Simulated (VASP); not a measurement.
## LiTaO3: relaxation of cell and atoms with PBEsol

The system is LiTaO3.

```
Li Ta O
1.0
     2.57700    1.48783    4.59433
    -2.57700    1.48783    4.59433
     0.00000   -2.97566    4.59433
Li Ta O
2 2 6
Direct
  0.28248 0.28248 0.28248
  0.78248 0.78248 0.78248
  0.99963 0.99963 0.99963
  0.49963 0.49963 0.49963
  0.11937 0.36343 0.72619
  0.72619 0.11937 0.36343
  0.36343 0.72619 0.11937
  0.22619 0.86343 0.61937
  0.86343 0.61937 0.22619
  0.61937 0.22619 0.86343
```

| Item | Value |
| --- | --- |
| Program | VASP 6.6.1 |
| Task | relaxation of cell and atoms |
| Functional | PBEsol |
| Potentials or basis | VASP PAW PBE potentials, release 64 (Li_sv, Ta_pv, O) |
| Cutoff | 750 eV |
| k mesh | 5 × 5 × 5 |
| Occupations | fermi-dirac, width 0.02 eV |
| Spin | no spin polarisation |
| Dipole correction | no |
| Further INCAR settings | ALGO = Normal; EDIFF = 1e-07; IBRION = 2; EDIFFG = -0.01; NSW = 80; ISIF = 3 |

- Relaxed volume: 10.51 Å³/atom
- Relaxed cell: a = 5.467 Å, b = 5.467 Å, c = 5.467 Å, α = 56.12°, β = 56.12°, γ = 56.12°
- Space group after relaxing (to 0.1 Å): R3c (No. 161)
- Energy gained by relaxing: 0.2 meV/atom
- Ionic steps: 7
- Pressure after relaxing: 0.0 GPa
- Largest force after relaxing: 0.008 eV/Å
- Band gap on the k mesh: 3.71 eV (least direct gap 3.73 eV)

Forces on the atoms (eV/Å):
```
Li   0.000  0.000  0.000
Li   0.000  0.000  0.000
Ta   0.000  0.000  0.005
Ta   0.000  0.000  0.005
O    0.003  0.007 -0.002
O   -0.008 -0.001 -0.002
O    0.005 -0.006 -0.002
O   -0.005 -0.006 -0.002
O   -0.003  0.007 -0.002
O    0.008 -0.001 -0.002
```

Stress tensor (GPa, compression positive):
```
-0.05  0.00  0.00
 0.00 -0.05  0.00
 0.00  0.00  0.07
```

Step by step:
```tsv
step	energy change (eV)	largest force (eV/Å)	pressure (GPa)	volume (Å³)
1	0.0000	0.0744	-0.07	105.69
2	-0.0012	0.0289	-0.32	105.62
3	-0.0013	0.0334	-0.37	105.60
4	-0.0017	0.0428	0.35	105.17
5	-0.0017	0.0397	0.16	105.28
6	-0.0022	0.0205	0.09	105.23
7	-0.0024	0.0081	-0.01	105.15
```

Final structure:
```xyz
10
Lattice="2.5715 1.4847 4.5902 -2.5715 1.4847 4.5902 0.0000 -2.9693 4.5902" Properties=species:S:1:pos:R:3 pbc="T T T"
Li    0.0000    0.0000    3.8904
Li    0.0000    0.0000   10.7756
Ta    0.0000    0.0000   13.7606
Ta    0.0000    0.0000    6.8753
O    -0.6392   -1.4383    5.5509
O     1.5652    0.1656    5.5509
O    -0.9260    1.2727    5.5509
O    -1.6456   -0.2120    7.8460
O     0.6392    1.5311    7.8460
O     1.0063   -1.3191    7.8460
```

Levels at points of the mesh, in eV from the valence-band top:
```tsv
k point	band 28	band 29	band 30	band 31	band 32	band 33	band 34	band 35	band 36	band 37
(0.00, 0.00, 0.00)	-0.46	-0.46	-0.30	-0.02	-0.02	3.71	3.71	4.03	5.81	5.81
```

Run time: 19 min on 1 thread of Oxide Virtual Turin-like Processor (shared host), peak memory 0.39 GiB.

Caveat: the PAW data sets were made with another functional, which shifts forces and pressure a little; spin-orbit coupling is left out, which moves the levels of the heavy elements. A k mesh can miss the band edges.
